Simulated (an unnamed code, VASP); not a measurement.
One calculation of N, two programs

The input INCAR:

```
PREC = Accurate
ENCUT = 1330
EDIFF = 1E-6
ISMEAR = 0
SIGMA = 0.05
LREAL = False
LASPH = True
NELM = 120
ALGO = Normal
ISIF = 2
LWAVE = False
LCHARG = False
GGA = PS
NBANDS = 18
GGA_COMPAT = False
```

Contents of KPOINTS:

```
regular mesh
0
Gamma
  6 6 6
```

File POSCAR:

```
N
1.0
    4.0840619700      0.0000000000      0.0000000000
    0.0000000000      4.0840619700      0.0000000000
    0.0000000000      0.0000000000      5.3459132500
N
4
Direct
    0.9042752000      0.9042752000      0.0000000000
    0.5957248000      0.4042752000      0.5000000000
    0.0957248000      0.0957248000      0.0000000000
    0.4042752000      0.5957248000      0.5000000000
```

Input for the unnamed code:

```yaml
crystal:
  lattice:
    - [4.08406197, 0.0, 0.0]
    - [0.0, 4.08406197, 0.0]
    - [0.0, 0.0, 5.34591325]
  atoms:
    - { symbol: "N", position: [0.9042752, 0.9042752, 0.0] }
    - { symbol: "N", position: [0.5957248, 0.4042752, 0.5] }
    - { symbol: "N", position: [0.0957248, 0.0957248, 0.0] }
    - { symbol: "N", position: [0.4042752, 0.5957248, 0.5] }
basis:
  ecutwfc: 420
kpoints:
  mp_grid: { grid: [6, 6, 6] }
hamiltonian:
  xc: pbesol
scf:
  occupations: { method: gaussian, width: 0.05 }
output:
  forces: true
  stress: true
  eigenvalues: true
```

Alike in both runs: task single point; functional PBEsol; k mesh 6 × 6 × 6; occupations gaussian, width 0.05 eV; no spin polarisation.

|  | VASP | unnamed code |
| --- | --- | --- |
| version | VASP 6.6.1 | unnamed code |
| potentials or method | VASP PAW PBE potentials, release 64 (N_h) | scalar-relativistic, plane waves, PAW |
| plane-wave cutoff (eV) | 1330 | 420 |
| valence electrons in the cell | 20 | 20 |

The unnamed code gave:

| Quantity | Value |
| --- | --- |
| gap on the k mesh at the Fermi level (eV) | 6.88 |
| least direct gap on the mesh (eV) | 7.08 |
| pressure (GPa) | -0.8 |
| traceless stress, the component that is largest in VASP (GPa) | 1.15 |
| rms of the force components (eV/Å) | 0.497 |

Problem. Which values does VASP return?

Solution. gap on the k mesh at the Fermi level (eV): 6.88; least direct gap on the mesh (eV): 7.08; pressure (GPa): -0.7; traceless stress, the component that is largest in VASP (GPa): 0.93; rms of the force components (eV/Å): 0.399.

VASP's potentials were made for PBE, not for PBEsol. Atom by atom the forces differ by 0.098 eV/Å (rms over components). With one functional, cell and mesh, what is left measures potentials, basis and numerics.
